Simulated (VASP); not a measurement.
# Mg (P6_3/mmc) in VASP: a series of runs, part 3 of 3

VASP 6.6.1. The steps go on from the part before.

## Step 5: Electric field gradients, PBEsol (zz strain of -1 %)

INCAR

```
PREC     = Accurate       # precision mode
ENCUT    = 520            # plane-wave cutoff, eV
EDIFF    = 1E-8           # SCF threshold, eV
ISMEAR   = -1             # smearing method
SIGMA    = 0.08           # smearing width, eV
LREAL    = False          # projectors in reciprocal space
LASPH    = True           # aspherical terms in the spheres
NELM     = 120            # most SCF steps
ALGO     = Normal         # electronic algorithm
ISIF     = 2              # what is computed and relaxed
LWAVE    = False          # write WAVECAR
LCHARG   = False          # write CHGCAR
GGA      = PS             # functional
LEFG     = True         
NBANDS   = 9              # bands
GGA_COMPAT= False
```

KPOINTS

```
regular mesh
0
Gamma
  12 12 7
```

POSCAR

```
Mg
1.0
    3.2092715325      0.0000000000      0.0000000000
   -1.6046357662      2.7793106748      0.0000000000
    0.0000000000      0.0000000000      5.1582267000
Mg
2
Direct
    0.3333333333      0.6666666667      0.2500000000
    0.6666666667      0.3333333333      0.7500000000
```

Potentials or basis: VASP PAW PBE potentials, release 64 (Mg).

On the command line:

```bash
> cat potpaw_PBE.64/Mg/POTCAR > POTCAR
> mpirun -np 1 vasp_std > vasp.out
```

OUTCAR:

```text
PREC = Accurate
   ENCUT = 520
   EDIFF = 1E-8
   ISMEAR = -1
   LREAL = False
   LASPH = True
   NELM = 120
   ISIF = 2
   GGA = PS

 ion  position               nearest neighbor table
   1  0.333  0.667  0.250-   2 3.18   2 3.18   2 3.18   2 3.18   2 3.18   2 3.18
   2  0.667  0.333  0.750-   1 3.18   1 3.18   1 3.18   1 3.18   1 3.18   1 3.18

  LATTYP: Found a hexagonal cell.
 ALAT       =     3.2092715325
 C/A-ratio  =     1.6072889588

  Lattice vectors:

 A1 = (   3.2092715325,   0.0000000000,   0.0000000000)
 A2 = (  -1.6046357662,   2.7793106748,   0.0000000000)
 A3 = (   0.0000000000,   0.0000000000,   5.1582267000)

Analysis of symmetry for initial positions (statically):
=====================================================================
 Subroutine PRICEL returns:
 Original cell was already a primitive cell.

 Routine SETGRP: Setting up the symmetry group for a
[... 479 lines left out ...]
  energy-cutoff  :      520.00
  volume of cell :       46.01
      direct lattice vectors                 reciprocal lattice vectors
     3.209271532  0.000000000  0.000000000     0.311597193  0.179900723  0.000000000
    -1.604635766  2.779310675  0.000000000     0.000000000  0.359801446  0.000000000
     0.000000000  0.000000000  5.158226700     0.000000000  0.000000000  0.193865074

 POSITION                                       TOTAL-FORCE (eV/Angst)
 -----------------------------------------------------------------------------------
     -0.00000      1.85287      1.28956        -0.000000      0.000000      0.000000
      1.60464      0.92644      3.86867         0.000000     -0.000000      0.000000
 -----------------------------------------------------------------------------------
    total drift:                                0.000000     -0.000000      0.000000

  FREE ENERGIE OF THE ION-ELECTRON SYSTEM (eV)
  ---------------------------------------------------
  free  energy   TOTEN  =        -3.4546413630 eV

  energy  without entropy=       -3.4371336247  energy(sigma->0) =       -3.44588749

 Electric field gradients (V/A^2)
---------------------------------------------------------------------
 ion       V_xx      V_yy      V_zz      V_xy      V_xz      V_yz
---------------------------------------------------------------------
   1      -0.224    -0.224     0.449    -0.000    -0.000     0.000
   2      -0.224    -0.224     0.449    -0.000     0.000    -0.000
---------------------------------------------------------------------

 Electric field gradients after diagonalization (V/A^2)
 (convention: |V_zz| > |V_xx| > |V_yy|)
----------------------------------------------------------------------
 ion       V_xx      V_yy      V_zz     asymmetry (V_yy - V_xx)/ V_zz
----------------------------------------------------------------------
   1      -0.224    -0.224     0.449       0.000
   2      -0.224    -0.224     0.449       0.000
----------------------------------------------------------------------

           NMR quadrupolar parameters

 Cq : quadrupolar parameter    Cq=e*Q*V_zz/h
 eta: asymmetry parameters     (V_yy - V_xx)/ V_zz
 Q  : nuclear electric quadrupole moment in mb (millibarn)
----------------------------------------------------------------------
 ion       Cq(MHz)       eta       Q (mb)
----------------------------------------------------------------------
   1       0.001       0.000       1.000
   2       0.001       0.000       1.000
----------------------------------------------------------------------
```

OSZICAR:

```text
N       E                     dE             d eps       ncg     rms          rms(c)
DAV:   1    -0.763482018628E+00   -0.76348E+00   -0.13526E+03  1368   0.322E+02
DAV:   2    -0.343972673069E+01   -0.26762E+01   -0.26083E+01  1774   0.265E+01
DAV:   3    -0.347466595287E+01   -0.34939E-01   -0.34818E-01  1836   0.267E+00
DAV:   4    -0.347476560062E+01   -0.99648E-04   -0.99642E-04  1693   0.136E-01
DAV:   5    -0.347476624459E+01   -0.64398E-06   -0.64421E-06  1721   0.105E-02    0.968E-01
DAV:   6    -0.346426299897E+01    0.10503E-01   -0.60894E-04  1594   0.159E-01    0.617E-01
DAV:   7    -0.345463630431E+01    0.96267E-02   -0.25384E-03  1447   0.290E-01    0.318E-02
DAV:   8    -0.345464192423E+01   -0.56199E-05   -0.19246E-05  1881   0.268E-02    0.646E-03
DAV:   9    -0.345464153501E+01    0.38923E-06   -0.92926E-07  1556   0.410E-03    0.567E-04
DAV:  10    -0.345464139165E+01    0.14336E-06   -0.44351E-09  1824   0.362E-04    0.166E-04
DAV:  11    -0.345464136420E+01    0.27446E-07   -0.34077E-10   860   0.132E-04    0.103E-05
DAV:  12    -0.345464136304E+01    0.11639E-08   -0.76433E-12   807   0.153E-05
   1 F= -.34546414E+01 E0= -.34458875E+01  d E =-.175077E-01
```

It took 13 s on 1 thread of Intel Xeon 8481C, shared host; peak memory 0.17 GiB.

Results:

- Free energy: -3.4546 eV
- Pressure: -0.8 GPa
- Band gap on the k mesh: zero (bands 2 and 3 overlap by 2.12 eV)
- Largest electric field gradient by atom: Mg +0.4 V/Å²

Electric field gradients, principal values (V/Å²):
| atom | least | middle | greatest (by size) |
| --- | --- | --- | --- |
| 1 Mg | -0.224 | -0.224 | 0.449 |
| 2 Mg | -0.224 | -0.224 | 0.449 |

Caveat: the cell differs from its parent crystal (zz strain of -1 %); without QUAD_EFG the Cq values of the log hold for a quadrupole moment of 1 mb, not for the nuclei; the PAW data sets were made with another functional, which shifts forces and pressure a little.

## Step 6: Electric field gradients, PBEsol (zz strain of +1 %)

INCAR

```
SYSTEM = Mg
ALGO = Normal
EDIFF = 1E-8
ENCUT = 520
GGA = PS
GGA_COMPAT = .False.
ISIF = 2
ISMEAR = -1
LASPH = .True.
LCHARG = .False.
LEFG = .True.
LREAL = .False.
LWAVE = .False.
NBANDS = 9
NELM = 120
PREC = Accurate
SIGMA = 0.08
```

KPOINTS

```
k-points
0
Gamma
  12 12 7
  0 0 0
```

POSCAR: that of step 5 with these lines changed.

```diff
@@ -4,3 +4,3 @@
    -1.6046357662      2.7793106748      0.0000000000
-    0.0000000000      0.0000000000      5.1582267000
+    0.0000000000      0.0000000000      5.2624333000
 Mg
```

Potentials or basis: VASP PAW PBE potentials, release 64 (Mg).

On the command line:

```bash
> cat potpaw_PBE.64/Mg/POTCAR > POTCAR
> mpirun -np 1 vasp_std > vasp.out
```

OUTCAR:

```text
SYSTEM = Mg
   EDIFF = 1E-8
   ENCUT = 520
   GGA = PS
   ISIF = 2
   ISMEAR = -1
   LASPH = .True.
   LREAL = .False.
   NELM = 120
   PREC = Accurate

 ion  position               nearest neighbor table
   1  0.333  0.667  0.250-   2 3.22   2 3.22   2 3.22   2 3.22   2 3.22   2 3.22
   2  0.667  0.333  0.750-   1 3.22   1 3.22   1 3.22   1 3.22   1 3.22   1 3.22

  LATTYP: Found a hexagonal cell.
 ALAT       =     3.2092715325
 C/A-ratio  =     1.6397594428

  Lattice vectors:

 A1 = (   3.2092715325,   0.0000000000,   0.0000000000)
 A2 = (  -1.6046357662,   2.7793106748,   0.0000000000)
[... 503 lines left out ...]
  free  energy   TOTEN  =        -3.4448750594 eV

  energy  without entropy=       -3.4260585285  energy(sigma->0) =       -3.43546679

 Electric field gradients (V/A^2)
---------------------------------------------------------------------
 ion       V_xx      V_yy      V_zz      V_xy      V_xz      V_yz
---------------------------------------------------------------------
   1      -0.735    -0.735     1.470    -0.000    -0.000     0.000
   2      -0.735    -0.735     1.470    -0.000     0.000    -0.000
---------------------------------------------------------------------

 Electric field gradients after diagonalization (V/A^2)
 (convention: |V_zz| > |V_xx| > |V_yy|)
----------------------------------------------------------------------
 ion       V_xx      V_yy      V_zz     asymmetry (V_yy - V_xx)/ V_zz
----------------------------------------------------------------------
   1      -0.735    -0.735     1.470       0.000
   2      -0.735    -0.735     1.470       0.000
----------------------------------------------------------------------

           NMR quadrupolar parameters

 Cq : quadrupolar parameter    Cq=e*Q*V_zz/h
 eta: asymmetry parameters     (V_yy - V_xx)/ V_zz
 Q  : nuclear electric quadrupole moment in mb (millibarn)
----------------------------------------------------------------------
 ion       Cq(MHz)       eta       Q (mb)
----------------------------------------------------------------------
   1       0.004       0.000       1.000
   2       0.004       0.000       1.000
----------------------------------------------------------------------
```

OSZICAR:

```text
N       E                     dE             d eps       ncg     rms          rms(c)
DAV:   1    -0.802158771665E+00   -0.80216E+00   -0.12905E+03  1368   0.317E+02
DAV:   2    -0.342948230024E+01   -0.26273E+01   -0.25484E+01  1821   0.280E+01
DAV:   3    -0.346498504301E+01   -0.35503E-01   -0.35235E-01  1803   0.265E+00
DAV:   4    -0.346509579248E+01   -0.11075E-03   -0.11074E-03  1756   0.143E-01
DAV:   5    -0.346509641015E+01   -0.61767E-06   -0.61734E-06  1701   0.961E-03    0.971E-01
DAV:   6    -0.345458549771E+01    0.10511E-01   -0.68682E-04  1574   0.166E-01    0.618E-01
DAV:   7    -0.344487000931E+01    0.97155E-02   -0.28394E-03  1421   0.302E-01    0.323E-02
DAV:   8    -0.344487575090E+01   -0.57416E-05   -0.21123E-05  1960   0.280E-02    0.644E-03
DAV:   9    -0.344487525239E+01    0.49851E-06   -0.93474E-07  1519   0.406E-03    0.566E-04
DAV:  10    -0.344487509569E+01    0.15670E-06   -0.44730E-09  1848   0.369E-04    0.170E-04
DAV:  11    -0.344487506056E+01    0.35136E-07   -0.36203E-10   875   0.134E-04    0.100E-05
DAV:  12    -0.344487505935E+01    0.12062E-08   -0.75907E-12   819   0.152E-05
   1 F= -.34448751E+01 E0= -.34354668E+01  d E =-.188165E-01
```

Wall time 11 s (1 thread of Intel Xeon 8481C, shared host); peak memory 0.17 GiB.

Results:

* Free energy: -3.4449 eV
* Pressure: -1.5 GPa
* Band gap on the k mesh: zero (bands 2 and 3 overlap by 2.35 eV)
* Largest electric field gradient by atom: Mg +1.5 V/Å²

Electric field gradients, principal values (V/Å²):
| atom | least | middle | greatest (by size) |
| --- | --- | --- | --- |
| 1 Mg | -0.735 | -0.735 | 1.470 |
| 2 Mg | -0.735 | -0.735 | 1.470 |

Caveat: the cell differs from its parent crystal (zz strain of +1 %); without QUAD_EFG the Cq values of the log hold for a quadrupole moment of 1 mb, not for the nuclei; the PAW data sets were made with another functional, which shifts forces and pressure a little.

## Step 7: Overview

| cell | gap on the mesh (eV) | pressure (GPa) |
| --- | --- | --- |
| a = 3.209, b = 3.209, c = 5.367 Å, angles 90.0, 90.0, 120.0°, 2 atoms | none | -2.0 |
| a = 3.273, b = 3.273, c = 5.210 Å, angles 90.0, 90.0, 120.0°, 2 atoms | none | -2.4 |
| a = 3.113, b = 3.113, c = 5.210 Å, angles 90.0, 90.0, 120.0°, 2 atoms | none | 1.2 |
| a = 3.209, b = 3.209, c = 5.158 Å, angles 90.0, 90.0, 120.0°, 2 atoms | none | -0.8 |
| a = 3.209, b = 3.209, c = 5.262 Å, angles 90.0, 90.0, 120.0°, 2 atoms | none | -1.5 |

Alike in all rows: task electric field gradients; level PBEsol; potentials or basis VASP PAW PBE potentials, release 64 (Mg); no spin polarisation; k mesh 12 × 12 × 7; cutoff (eV) 520; smearing fermi-dirac 0.08 eV.

Caveats: the PAW data sets were made with another functional, which shifts forces and pressure a little.

Total energies depend on the potentials used, so only differences within one code and one set of settings carry meaning.
